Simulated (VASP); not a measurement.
The system is SnO.

```
Sn O
1.0
     2.50000   -2.86000    0.00000
     2.50000    2.86000    0.00000
     0.00000    0.00000   11.12000
Sn O
4 4
Direct
  0.00000 0.00000 0.00000
  0.00000 0.00000 0.50000
  0.55900 0.44100 0.25400
  0.44100 0.55900 0.75400
  0.93000 0.43000 0.38000
  0.07000 0.57000 0.88000
  0.57000 0.07000 0.38000
  0.43000 0.93000 0.88000
```

| Item | Value |
| --- | --- |
| Program | VASP 6.6.1 |
| Task | relaxation of the atoms |
| Functional | PBE |
| Potentials or basis | VASP PAW PBE potentials, release 64 (Sn_d, O) |
| Cutoff | 520 eV |
| k mesh | 5 × 5 × 2 |
| Occupations | fermi-dirac, width 0.02 eV |
| Spin | no spin polarisation |

At the start: pressure 10.2 GPa; volume 19.88 Å³/atom.

How do energy, volume and symmetry change on relaxing?

Over 16 steps the energy falls by 860.0 meV/atom at a fixed cell; space group Cmc2_1 (No. 36, to 0.1 Å) before, Cmce (No. 64, to 0.1 Å).

Step by step:
```csv
step,energy change (eV),largest force (eV/Å),pressure (GPa)
1,0.0000,8.7710,10.23
2,-5.4040,3.2586,-5.47
3,-5.6449,3.0952,-5.36
4,-6.5621,1.3929,-0.18
5,-6.6260,0.9623,1.92
6,-6.7793,0.5781,2.76
7,-6.7828,0.6509,2.95
8,-6.8328,0.4211,2.20
9,-6.8591,0.3582,1.36
10,-6.8749,0.1059,1.98
11,-6.8756,0.1061,2.16
12,-6.8780,0.0683,2.08
13,-6.8791,0.0489,2.01
14,-6.8792,0.0578,2.00
15,-6.8798,0.0223,2.00
16,-6.8798,0.0144,2.00
```

Final structure:
```yaml
crystal:
  lattice:
    - [2.50000, -2.86000, 0.00000]
    - [2.50000, 2.86000, 0.00000]
    - [0.00000, 0.00000, 11.12000]
  atoms:
    - { symbol: Sn, position: [0.98630, 0.01370, 0.98627] }
    - { symbol: Sn, position: [0.01370, 0.98630, 0.48627] }
    - { symbol: Sn, position: [0.51351, 0.48649, 0.27074] }
    - { symbol: Sn, position: [0.48649, 0.51351, 0.77074] }
    - { symbol: O, position: [0.01356, 0.48655, 0.37850] }
    - { symbol: O, position: [0.98644, 0.51345, 0.87850] }
    - { symbol: O, position: [0.51345, 0.98644, 0.37850] }
    - { symbol: O, position: [0.48655, 0.01356, 0.87850] }
```

Run time: the PBE relaxation behind this (8 atoms in its input) needed 8.2 min of wall time on 4 MPI ranks of virtual AMD Turin. The command was `mpirun -np 4 vasp_std > vasp.out`. The host was shared with other jobs, which can slow a run.
